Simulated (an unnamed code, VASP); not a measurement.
## One calculation of ZrO2, two programs

```
Zr O
1.0
     5.04359    0.00000    0.00000
     0.00000    5.09610    0.00000
    -0.83046    0.00000    5.14788
Zr O
4 8
Direct
  0.27620 0.46030 0.70900
  0.72380 0.96030 0.79100
  0.72380 0.53970 0.29100
  0.27620 0.03970 0.20900
  0.06940 0.16850 0.84630
  0.93060 0.66850 0.65370
  0.93060 0.83150 0.15370
  0.06940 0.33150 0.34630
  0.44900 0.74410 0.97920
  0.55100 0.24410 0.52080
  0.55100 0.25590 0.02080
  0.44900 0.75590 0.47920
```

Alike in both runs: task single point; functional revPBE; k mesh 5 × 5 × 5; occupations fermi-dirac, width 0.05 eV; no spin polarisation.

```csv
,VASP,unnamed code
version,VASP 6.6.1,unnamed code
potentials or method,"VASP PAW PBE potentials, release 64 (Zr_sv, O)",unnamed-code PAW
plane-wave cutoff (eV),600,420
valence electrons in the cell,96,96
```

VASP gave:

| Property | Result |
| --- | --- |
| gap on the k mesh at the Fermi level (eV) | 3.96 |
| least direct gap on the mesh (eV) | 4.00 |
| pressure (GPa) | 25.5 |
| traceless stress, the component that is largest in VASP (GPa) | -1.12 |
| rms of the force components (eV/Å) | 0.215 |

Task: Estimate the unnamed code's values.

Result: gap on the k mesh at the Fermi level (eV): 3.97; least direct gap on the mesh (eV): 4.00; pressure (GPa): 25.4; traceless stress, the component that is largest in VASP (GPa): -1.09; rms of the force components (eV/Å): 0.208.

VASP's potentials were made for PBE, not for revPBE. Atom by atom the forces differ by 0.009 eV/Å (rms over components).

Noted on the unnamed code's run: odd divisions of the mesh miss points on the zone boundary, where band edges often lie, so the gap on the mesh can be too wide.

Run times:

- unnamed code: 14 s of wall time on 2 threads of an Arm Neoverse V1, started by `dft run input.yaml --threads 2 --pin off --max-ram 5120MiB --backend cpu --events-out ev --progress --plain --runs-dir out`.

Each run was timed once on a host shared with other jobs, which can slow it. A run may also have computed things that aren't shown. The unnamed code was a development build.
